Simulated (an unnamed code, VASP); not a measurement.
# Two plane-wave programs on TaSe2

```
Se Ta
1.0
     3.36832    0.00000    0.00000
    -1.68416    2.91705    0.00000
     0.00000    0.00000   25.02000
Se Ta
2 1
Direct
  0.66667 0.33333 0.30451
  0.66667 0.33333 0.43868
  0.33333 0.66667 0.37183
```

Alike in both runs: task single point; functional PBEsol; dispersion D3(BJ); k mesh 12 × 12 × 1; occupations gaussian, width 0.04 eV; no spin polarisation.

|  | VASP | unnamed code |
| --- | --- | --- |
| version | VASP 6.6.1 | unnamed code |
| potentials or method | VASP PAW PBE potentials, release 64 (Se, Ta_pv), cutoff 400 eV | scalar-relativistic, plane waves, PAW |
| valence electrons in the cell | 23 | 45 |

VASP gave:

* gap on the k mesh at the Fermi level (eV): none
* rms of the force components (eV/Å): 0.064

Q: Which values does the unnamed code return?

A: gap on the k mesh at the Fermi level (eV): none; rms of the force components (eV/Å): 0.054.

VASP's potentials were made for PBE, not for PBEsol, and the unnamed code warns of the same on its side. A gap of «none» marks a metal or a gap that the smearing closes. VASP's potentials hold 23 valence electrons a cell and the unnamed code's 45, so a difference there can come from the potentials and not from the codes. The unnamed code's warnings: xc potential rough in thin density.

Spin-orbit coupling is off throughout.

Time and hardware:

- unnamed code: 5.3 s of wall time on 2 threads of an Intel Xeon 6975P-C (Granite Rapids), started by `dft run input.yaml --threads 2 --pin off --max-ram 5120MiB --backend cpu --events-out ev --progress --plain --runs-dir out`.

Each time is that of a single run on a shared host, so it is rough. A time includes anything else that the run computed. The unnamed code was a development build.
